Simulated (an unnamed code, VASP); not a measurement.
# Cs4Au: VASP beside the unnamed code

File INCAR:

```
SYSTEM = Cs4Au
  PREC = Accurate
  ENCUT = 520
  EDIFF = 1E-6
  ISMEAR = 0
  SIGMA = 0.1
  LREAL = .FALSE.
  LASPH = .TRUE.
  NELM = 80
  ALGO = Fast
  ISIF = 2
  LWAVE = .FALSE.
  LCHARG = .TRUE.
  GGA = PE
  LELF = .TRUE.
  LVHAR = .TRUE.
  NBANDS = 32
```

Contents of KPOINTS:

```
regular mesh
0
G
  6 6 6
  0 0 0
```

POSCAR

```
Cs4Au
1.0
   -4.6501328354      4.6501328354      4.6501328354
    4.6501328354     -4.6501328354      4.6501328354
    4.6501328354      4.6501328354     -4.6501328354
Cs Au
4 1
Direct
    0.0000000000      0.0000000000      0.5000000000
    0.5000000000      0.0000000000      0.0000000000
    0.0000000000      0.5000000000      0.0000000000
    0.5000000000      0.5000000000      0.5000000000
    0.0000000000      0.0000000000      0.0000000000
```

Input for the unnamed code:

```yaml
crystal:
  lattice:
    - [-4.6501328354, 4.6501328354, 4.6501328354]
    - [4.6501328354, -4.6501328354, 4.6501328354]
    - [4.6501328354, 4.6501328354, -4.6501328354]
  atoms:
    - { symbol: Cs, position: [0.0, 0.0, 0.5] }
    - { symbol: Cs, position: [0.5, 0.0, 0.0] }
    - { symbol: Cs, position: [0.0, 0.5, 0.0] }
    - { symbol: Cs, position: [0.5, 0.5, 0.5] }
    - { symbol: Au, position: [0.0, 0.0, 0.0] }
basis:
  ecutwfc: 420
kpoints:
  mp_grid: { grid: [6, 6, 6] }
hamiltonian:
  xc: pbe
scf:
  occupations: { method: gaussian, width: 0.1 }
output:
  forces: true
  stress: true
  eigenvalues: true
```

Alike in both runs: task single point; functional PBE; k mesh 6 × 6 × 6; occupations gaussian, width 0.1 eV; no spin polarisation.

|  | VASP | unnamed code |
| --- | --- | --- |
| version | VASP 6.6.1 | unnamed code |
| potentials or method | VASP PAW PBE potentials, release 64 (Cs_sv, Au) | scalar-relativistic, plane waves, PAW |
| plane-wave cutoff (eV) | 520 | 420 |
| valence electrons in the cell | 47 | 55 |

|  | VASP | unnamed code | unnamed code less VASP |
| --- | --- | --- | --- |
| gap on the k mesh at the Fermi level (eV) | none | none | - |
| pressure (GPa) | -0.1 | -0.1 | +0.01 |

A gap of «none» marks a metal or a gap that the smearing closes. The functional is the same, so the differences come from potentials, cutoffs and numerics. VASP's potentials hold 47 valence electrons a cell and the unnamed code's 55, so a difference there can come from the potentials and not from the codes.

Spin-orbit coupling is off throughout.

Run times:

- unnamed code: 17 s of wall time on 1 thread of an Arm Neoverse V1, started by `dft run input.yaml --threads 1 --pin off --max-ram 2048MiB --backend cpu --events-out ev --progress --plain --runs-dir out`.

Each time is that of a single run on a host shared with other jobs, which can slow it. A run may also have computed things that aren't shown. The unnamed code was a development build.
